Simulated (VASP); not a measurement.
Write the native input for VASP 6.6.1 that does the following.

| Item | Value |
| --- | --- |
| Task | single point |
| Functional | PBE |
| Potentials or basis | VASP PAW PBE potentials, release 64 (Mg, H, Mo_sv) |
| Cutoff | 520 eV |
| k mesh | 6 × 6 × 4 |
| Occupations | gaussian, width 0.1 eV |
| Spin | collinear spin |
| Starting moments | [0.0, 0.0, 0.0, 0.0, 0.0, 1.0] μB |
| Dipole correction | no |
| Further INCAR settings | ALGO = Normal; EDIFF = 1e-07; NBANDS = 23 |

The structure of MgMoH4 lies in POSCAR:

```
MgMoH4
1.0
    3.1843089308      0.0000000000      0.0000000000
    0.0000000000      3.1843089308      0.0000000000
    0.0000000000      0.0000000000      4.5347099414
Mg H Mo
1 4 1
Direct
    0.5000000000      0.5000000000      0.5000000000
    0.5000000000      0.0000000000      0.2254963085
    0.0000000000      0.5000000000      0.7745036915
    0.5000000000      0.0000000000      0.7745036915
    0.0000000000      0.5000000000      0.2254963085
    0.0000000000      0.0000000000      0.0000000000
```

The input as run:

INCAR

```
  PREC = Accurate
  ENCUT = 520
  EDIFF = 1E-7
  ISMEAR = 0
  SIGMA = 0.1
  LREAL = False
  LASPH = True
  NELM = 150
  ALGO = Normal
  ISIF = 2
  LWAVE = False
  LCHARG = True
  ISPIN = 2
  MAGMOM = 0 0 0 0 0 1
  LORBIT = 11
  LMAXMIX = 4
  GGA = PE
  LELF = True
  LVHAR = True
  NBANDS = 23
```

KPOINTS

```
regular mesh
0
Gamma
  6 6 4
```

Potentials or basis: VASP PAW PBE potentials, release 64 (Mg, H, Mo_sv).

Run with:

```sh
$ cat potpaw_PBE.64/Mg/POTCAR potpaw_PBE.64/H/POTCAR potpaw_PBE.64/Mo_sv/POTCAR > POTCAR
$ mpirun -np 1 vasp_std > vasp.out
```

Results of the run:

- Pressure: -0.1 GPa
- Largest force: 0.013 eV/Å
- Net moment: 0.54 μB per cell
- Site moments: Mg -0.00; H -0.00; Mo +0.51 μB
- Valence electrons inside the program's atomic spheres: Mg 0.34; H 0.59; Mo 12.48

Caveat: a moment this small can come from the mesh or the smearing.

Run time: 51 s on 1 thread of Intel(R) Xeon(R) Platinum 8488C (Sapphire Rapids), with other jobs on the host, peak memory 0.2 GiB.
